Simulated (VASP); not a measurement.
Here is a VASP 6.6.1 calculation.

Contents of INCAR:

```
SYSTEM = SnO2
PREC     = Accurate       ! precision mode
ENCUT    = 520            ! plane-wave cutoff, eV
EDIFF    = 1E-6           ! SCF threshold, eV
ISMEAR   = 0              ! smearing method
SIGMA    = 0.05           ! smearing width, eV
LREAL    = .FALSE.        ! projectors in reciprocal space
LASPH    = .TRUE.         ! aspherical terms in the spheres
NELM     = 80             ! most SCF steps
ALGO     = Normal         ! electronic algorithm
ISIF     = 2              ! what is computed and relaxed
LWAVE    = .FALSE.        ! write WAVECAR
LCHARG   = .FALSE.        ! write CHGCAR
GGA      = PE             ! functional
NBANDS   = 35             ! bands
```

Contents of KPOINTS:

```
regular mesh
0
G
  6 6 8
  0 0 0
```

File POSCAR:

```
SnO2
1.0
    4.7774634334      0.0000000000      0.0000000000
    0.0000000000      4.7774769549      0.0000000000
    0.0000000000      0.0000000000      3.3064824423
Sn O
2 4
Direct
    0.5000000000      0.5000000000      0.5000000000
    0.0000000000      0.0000000000      0.0000000000
    0.3065724418      0.3066303342      0.0000000000
    0.8065724418      0.1933696658      0.5000000000
    0.1934275582      0.8066303342      0.5000000000
    0.6934275582      0.6933696658      0.0000000000
```

Potentials or basis: VASP PAW PBE potentials, release 64 (Sn_d, O).

Command:

```sh
$ cat potpaw_PBE.64/Sn_d/POTCAR potpaw_PBE.64/O/POTCAR > POTCAR
$ mpirun -np 1 vasp_std > vasp.out
```

(1) Predict the largest force.

(2) Predict the pressure.

(3) What does it give for the band gap on the k mesh?

Results:

(1) 0.049 eV/Å.

(2) -0.4 GPa.

(3) 0.56 eV.

Caveat: the stress differs along the axes, from -4 to 1 GPa; semilocal functionals underestimate gaps, and a narrow one can read as zero; spin-orbit coupling is left out, which moves the levels of the heavy elements.

Cost: the PBE single point behind this (6 atoms in its input) needed 1.7 min of wall time on one MPI rank of AMD EPYC 9R45 (Zen 5). The host was shared with other jobs, which can slow a run.
